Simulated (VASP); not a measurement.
A run of VASP 6.6.1:

INCAR

```
PREC = Accurate ; ENCUT = 520
EDIFF = 1E-6 ; ISMEAR = 0
SIGMA = 0.05 ; LREAL = False
LASPH = True ; NELM = 100
ALGO = Normal ; ISIF = 2
LWAVE = False ; LCHARG = False
GGA = PS ; NBANDS = 37
```

Contents of KPOINTS:

```
regular mesh
0
Gamma
  8 8 4
```

File POSCAR:

```
SnClF
1.0
    3.9712586655      0.0000000000      0.0198562933
    0.0000000000      3.9712586655      0.0000000000
    0.0362100089      0.0000000000      7.2420017858
Sn Cl F
2 2 2
Direct
    0.0000000000      0.5000000000      0.7959391445
    0.5000000000      0.0000000000      0.2040608555
    0.5000000000      0.0000000000      0.6512405411
    0.0000000000      0.5000000000      0.3487594589
    0.5000000000      0.5000000000      0.0000000000
    0.0000000000      0.0000000000      0.0000000000
```

Potentials or basis: VASP PAW PBE potentials, release 64 (Sn_d, Cl, F).

Run with:

```bash
$ cat potpaw_PBE.64/Sn_d/POTCAR potpaw_PBE.64/Cl/POTCAR potpaw_PBE.64/F/POTCAR > POTCAR
$ mpirun -np 1 vasp_std > vasp.out
```

Hardware: 1 thread of Intel(R) Xeon(R) Platinum 8488C (Sapphire Rapids), on a shared host.

**Question.** How long does it take, and how much memory?

**Answer.** Run time: 3.8 min on 1 thread of Intel(R) Xeon(R) Platinum 8488C (Sapphire Rapids), with other jobs on the host, peak memory 0.42 GiB. Counts: scf iterations 14, k points 90.
